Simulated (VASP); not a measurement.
Write the native input for VASP 6.6.1 that does the following.

```yaml
Task: single point
Functional: PBE
Potentials_or_basis: VASP PAW PBE potentials, release 64 (Nb_sv, W_sv)
Cutoff: 500 eV
k_mesh: 6 × 6 × 6
Occupations: gaussian, width 0.1 eV
Spin: no spin polarisation
Dipole_correction: no
Further_INCAR_settings: ALGO = Normal; EDIFF = 1e-06; NBANDS = 28
```

The structure of NbW2 lies in POSCAR:

```
NbW2
1.0
    4.4472645643      0.0000000000      0.0000000000
   -2.2236322822      3.8514440902      0.0000000000
    0.0000000000      0.0000000000      2.8270840589
Nb W
1 2
Direct
    0.0000000000      0.0000000000      0.0000000000
    0.3333333333      0.6666666667      0.5000000000
    0.6666666667      0.3333333333      0.5000000000
```

The input as run:

INCAR

```
SYSTEM = NbW2
PREC = Accurate ; ENCUT = 500
EDIFF = 1E-6 ; ISMEAR = 0
SIGMA = 0.1 ; LREAL = .False.
LASPH = .True. ; NELM = 120
ALGO = Normal ; ISIF = 2
LWAVE = .False. ; LCHARG = .False.
GGA = PE ; NBANDS = 28
GGA_COMPAT = .False.
```

KPOINTS

```
regular mesh
0
Gamma
  6 6 6
  0 0 0
```

Potentials or basis: VASP PAW PBE potentials, release 64 (Nb_sv, W_sv).

The run is started by

```console
$ cat potpaw_PBE.64/Nb_sv/POTCAR potpaw_PBE.64/W_sv/POTCAR > POTCAR
$ mpirun -np 1 vasp_std > vasp.out
```

Results of the run:

```
Pressure               : 19.2 GPa
Band gap on the k mesh : zero (an odd number of electrons rules out a gap without spin polarisation)
```

Caveat: the k points lie up to 0.37 Å⁻¹ apart, too coarse for converged energies and pressures of a metal; spin-orbit coupling is left out, which moves the levels of the heavy elements.

It used 39 s of CPU time on 1 thread of Intel(R) Xeon(R) Processor (Emerald Rapids), with other jobs on the host.
